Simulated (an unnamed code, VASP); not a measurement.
# TiAlF: VASP beside the unnamed code

Contents of INCAR:

```
SYSTEM = TiAlF
PREC = Accurate ; ENCUT = 600
EDIFF = 1E-7 ; ISMEAR = 0
SIGMA = 0.1 ; LREAL = .False.
LASPH = .True. ; NELM = 60
ALGO = Normal ; ISIF = 3
LWAVE = .False. ; LCHARG = .False.
GGA = PE ; IBRION = 2
NSW = 100 ; EDIFFG = -0.01
```

KPOINTS

```
Automatic mesh
0
Gamma
  14 14 12
  0 0 0
```

File POSCAR:

```
TiAlF
1.0
    3.2699639501      0.0000000000      0.0000000000
    0.0000000000      3.2699639501      0.0000000000
    0.0000000000      0.0000000000      4.2446589571
Ti Al F
1 1 1
Direct
    0.5000000000      0.5000000000      0.5000000000
    0.0000000000      0.0000000000      0.0000000000
    0.5000000000      0.5000000000      0.0000000000
```

Input for the unnamed code:

```yaml
crystal:
  lattice:
    - [3.2699639501, 0.0, 0.0]
    - [0.0, 3.2699639501, 0.0]
    - [0.0, 0.0, 4.2446589571]
  atoms:
    - { symbol: Ti, position: [0.5, 0.5, 0.5] }
    - { symbol: Al, position: [0.0, 0.0, 0.0] }
    - { symbol: F, position: [0.5, 0.5, 0.0] }
basis:
  ecutwfc: 420
kpoints:
  mp_grid: { grid: [14, 14, 12] }
hamiltonian:
  xc: pbe
scf:
  occupations: { method: gaussian, width: 0.1 }
output:
  forces: true
  stress: true
  eigenvalues: true
  write_density: true
  write_potential: true
  elf: true
  volumetric_format: npy
relax:
  adjacent_minimum: "off"
  f_tol: 0.01
  max_steps: 80
  cell: { stress_tol: 0.05 }
```

Alike in both runs: task relaxation of cell and atoms; functional PBE; k mesh 14 × 14 × 12; occupations gaussian, width 0.1 eV; no spin polarisation.

```csv
,VASP,unnamed code
version,VASP 6.6.1,unnamed code
potentials or method,"VASP PAW PBE potentials, release 64 (Ti_sv, Al, F)","scalar-relativistic, plane waves, PAW"
plane-wave cutoff (eV),600,420
valence electrons in the cell,22,22
```

```tsv
	VASP	unnamed code	unnamed code less VASP
gap on the k mesh at the Fermi level, each at its own relaxed structure (eV)	none	none	-
relaxed volume (Å³/atom)	15.21	15.22	+0.008
relaxed length of the cell vector where the two differ most in proportion (Å)	4.224	4.216	-0.0083
```

A gap of «none» marks a metal or a gap that the smearing closes.

Cost of the runs:

|  | VASP | unnamed code |
| --- | --- | --- |
| wall time | not given | 125 s |
| run on | 1 core | 1 thread |
| processor | Intel Xeon 8259CL | Intel Xeon at 2.5 GHz (Skylake/Cascade Lake) |
| launch command | `mpirun -np 1 vasp_std > vasp.out` | `dft run input.yaml --threads 1 --pin off --max-ram 2560MiB --backend cpu --events-out ev --progress --plain --runs-dir out` |

Each time is that of a single run on a shared host, so it is rough. The unnamed code's time covers its whole relaxation, of 6 steps. The unnamed code was a development build. These times show the scale of the cost.
